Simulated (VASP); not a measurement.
# NaV (Fm-3m) in VASP: single point with PBE

Aim: the single point of NaV with PBE.

Program: VASP 6.6.1. These are calculated values, not measurements. Logs are shortened: lines on timing, memory, paths and dates and some standing lists are left out, and cuts for length are marked.

### Step 1. The cell of the first run

It takes space group Fm-3m (No. 225, cubic). The conventional cell has a = 5.149 Å, b = 5.149 Å, c = 5.149 Å, α = 90.00°, β = 90.00°, γ = 90.00°. Na (site symmetry m-3m) has 6 V at 2.57 Å within 3.4 Å. V (site symmetry m-3m) has 6 Na at 2.57 Å within 3.4 Å.

### Step 2. Single point, PBE, collinear spin, ferromagnetic start

INCAR reads:

```
ALGO = Normal
EDIFF = 1E-6
ENCUT = 500
GGA = PE
GGA_COMPAT = F
ISIF = 2
ISMEAR = 0
ISPIN = 2
LASPH = T
LCHARG = T
LELF = T
LMAXMIX = 4
LORBIT = 11
LREAL = F
LVHAR = T
LWAVE = F
MAGMOM = 0 2
NBANDS = 21
NELM = 200
PREC = Accurate
SIGMA = 0.1
```

KPOINTS reads:

```
k-points
0
Gamma
  6 6 6
```

POSCAR reads:

```
NaV
1.0
    0.0000000000      2.5747042996      2.5747042996
    2.5747042996      0.0000000000      2.5747042996
    2.5747042996      2.5747042996      0.0000000000
Na V
1 1
Direct
    0.0000000000      0.0000000000      0.0000000000
    0.5000000000      0.5000000000      0.5000000000
```

Potentials or basis: VASP PAW PBE potentials, release 64 (Na_pv, V_sv).

Run with:

```sh
$ cat potpaw_PBE.64/Na_pv/POTCAR potpaw_PBE.64/V_sv/POTCAR > POTCAR
$ mpirun -np 1 vasp_std > vasp.out
```

OUTCAR:

```text
EDIFF = 1E-6
   ENCUT = 500
   GGA = PE
   ISIF = 2
   ISMEAR = 0
   ISPIN = 2
   LASPH = T
   LORBIT = 11
   LREAL = F
   NELM = 200
   PREC = Accurate

 ion  position               nearest neighbor table
   1  0.000  0.000  0.000-   2 2.57   2 2.57   2 2.57   2 2.57   2 2.57   2 2.57
   2  0.500  0.500  0.500-   1 2.57   1 2.57   1 2.57   1 2.57   1 2.57   1 2.57

  LATTYP: Found a face centered cubic cell.
 ALAT       =     5.1494085992

  Lattice vectors:

 A1 = (   0.0000000000,   2.5747042996,   2.5747042996)
 A2 = (   2.5747042996,   0.0000000000,   2.5747042996)
 A3 = (   2.5747042996,   2.5747042996,   0.0000000000)

Analysis of symmetry for initial positions (statically):
=====================================================================
 Subroutine PRICEL returns:
 Original cell was already a primitive cell.

 Routine SETGRP: Setting up the symmetry group for a
 face centered cubic supercell.

 Subroutine GETGRP returns: Found 48 space group operations
 (whereof 48 operations were pure point group operations)
 out of a pool of 48 trial point group operations.

The static configuration has the point symmetry O_h .

Analysis of symmetry for dynamics (positions and initial velocities):
=====================================================================
 Subroutine PRICEL returns:
 Original cell was already a primitive cell.

 Routine SETGRP: Setting up the symmetry group for a
 face centered cubic supercell.

 Subroutine GETGRP returns: Found 48 space group operations
 (whereof 48 operations were pure point group operations)
 out of a pool of 48 trial point group operations.

The dynamic configuration has the point symmetry O_h .

Analysis of structural, dynamic, and magnetic symmetry:
=====================================================================
 Subroutine PRICEL returns:
 Original cell was already a primitive cell.

 Routine SETGRP: Setting up the symmetry group for a
 face centered cubic supercell.

 Subroutine GETGRP returns: Found 48 space group operations
 (whereof 48 operations were pure point group operations)
 out of a pool of 48 trial point group operations.

The overall configuration has the point symmetry O_h .

 Subroutine INISYM returns: Found 48 space group operations
 (whereof 48 operations are pure point group operations),
[... 103 lines left out ...]
   EFERMI_NEDOS =   21; number of points for ismear=-14 and -15
   IALGO  =     38    algorithm
   IMIX   =      4    mixing-type and parameters
     AMIX     =   0.40;   BMIX     =  1.00
     AMIX_MAG =   1.60;   BMIX_MAG =  1.00
  volume/ion in A,a.u.               =      17.07       115.18
  Fermi-wavevector in a.u.,A,eV,Ry     =   1.369875  2.588688 25.532099  1.876556
  Thomas-Fermi vector in A             =   2.495711
   LORBIT       =     11    0 simple, 1 ext, 2 COOP (PROOUT), +10 PAW based schemes
   GGA     = PE    functional components
   LHFCALC =     F    Hartree Fock is set to
   AEXX    =    0.0000 exact exchange contribution
   IVDW    =     0    specifies the selected vdW correction
   LEPSILON=     F    determine dielectric tensor
   LRPA    =     F    only Hartree local field effects (RPA)
 spin polarized calculation
 Gauss-broadening in eV      SIGMA  =   0.10
  energy-cutoff  :      500.00
  volume of cell :       34.14
 maximum number of plane-waves:       893
 NGX is ok and might be reduce to    28

 number of electron      19.9999999 magnetization       2.3978216

 Free energy of the ion-electron system (eV)
  ---------------------------------------------------
  ext. energy  EPLUGINS =         0.00000000
  ---------------------------------------------------
  free energy    TOTEN  =        -6.09630490 eV

  energy without entropy =       -6.08858534  energy(sigma->0) =       -6.09244512

 E-fermi :   5.0638     XC(G=0): -10.2916

 val. band max:        5.0380020034   @ k =   0.3333   0.1667   0.0000
 cond. band min:       5.0720819592   @ k =   0.3333   0.0000   0.0000
 fundamental gap:      0.0340799558
 Fermi energy:         5.0637910983

 spin component 1

 k-point     1 :       0.0000    0.0000    0.0000
  band No.  band energies     occupation
      1     -59.6911      1.00000
      2     -33.5713      1.00000
      3     -33.5713      1.00000
      4     -33.5713      1.00000
      5     -18.7015      1.00000
      6     -18.7015      1.00000
[... 373 lines left out ...]
     20      22.8423      0.00000
     21      25.4971      0.00000
 Fermi energy:         5.0637910983

 spin component 2

 k-point     1 :       0.0000    0.0000    0.0000
  band No.  band energies     occupation
      1     -57.6597      1.00000
      2     -31.5558      1.00000
      3     -31.5558      1.00000
      4     -31.5558      1.00000
      5     -18.6553      1.00000
      6     -18.6553      1.00000
[... 373 lines left out ...]
     20      23.8084      0.00000
     21      25.6049      0.00000

------------------------ aborting loop because EDIFF is reached ----------------------------------------

  FORCE on cell =-STRESS in cart. coord.  units (eV):
  Direction    XX          YY          ZZ          XY          YZ          ZX
  --------------------------------------------------------------------------------------
  -------------------------------------------------------------------------------------
  Total        3.1752962      3.1752962      3.1752962      0.0000000     -0.0000000      0.0000000
  in kB      149.0331053    149.0331053    149.0331053      0.0000000     -0.0000000      0.0000000
  external PRESSURE =     149.0331053 kB  Pullay stress =       0.0000000 kB

 VOLUME and BASIS-vectors are now :
 -----------------------------------------------------------------------------
  energy-cutoff  :      500.00
  volume of cell :       34.14
      direct lattice vectors                 reciprocal lattice vectors
     0.000000000  2.574704300  2.574704300    -0.194197058  0.194197058  0.194197058
     2.574704300  0.000000000  2.574704300     0.194197058 -0.194197058  0.194197058
     2.574704300  2.574704300  0.000000000     0.194197058  0.194197058 -0.194197058

 POSITION                                       TOTAL-FORCE (eV/Angst)
 -----------------------------------------------------------------------------------
      0.00000      0.00000      0.00000         0.000000      0.000000     -0.000000
      2.57470      2.57470      2.57470        -0.000000     -0.000000      0.000000
 -----------------------------------------------------------------------------------
    total drift:                                0.000000      0.000000      0.000000

  FREE ENERGIE OF THE ION-ELECTRON SYSTEM (eV)
  ---------------------------------------------------
  free  energy   TOTEN  =        -6.0963049037 eV

  energy  without entropy=       -6.0885853442  energy(sigma->0) =       -6.09244512

 total charge

# of ion       s       p       d       tot
------------------------------------------
    1        0.191   6.057   0.000   6.248
    2        2.231   6.078   3.079  11.388
--------------------------------------------------
tot          2.422  12.135   3.079  17.636

 magnetization (x)

# of ion       s       p       d       tot
------------------------------------------
    1        0.017   0.031   0.000   0.048
    2        0.013   0.005   2.075   2.093
--------------------------------------------------
tot          0.030   0.036   2.075   2.141
```

Wall time 31 s (1 thread of Intel Xeon (Emerald Rapids), shared host); peak memory 0.18 GiB.

What came out:

```
Free energy                                           : -6.0963 eV
Pressure                                              : 14.9 GPa
Net moment                                            : 2.40 μB per cell
Site moments                                          : Na +0.05; V +2.09 μB
Valence electrons inside the program's atomic spheres : Na 6.25; V 11.39
```

Caveat: the cell stands under pressure.
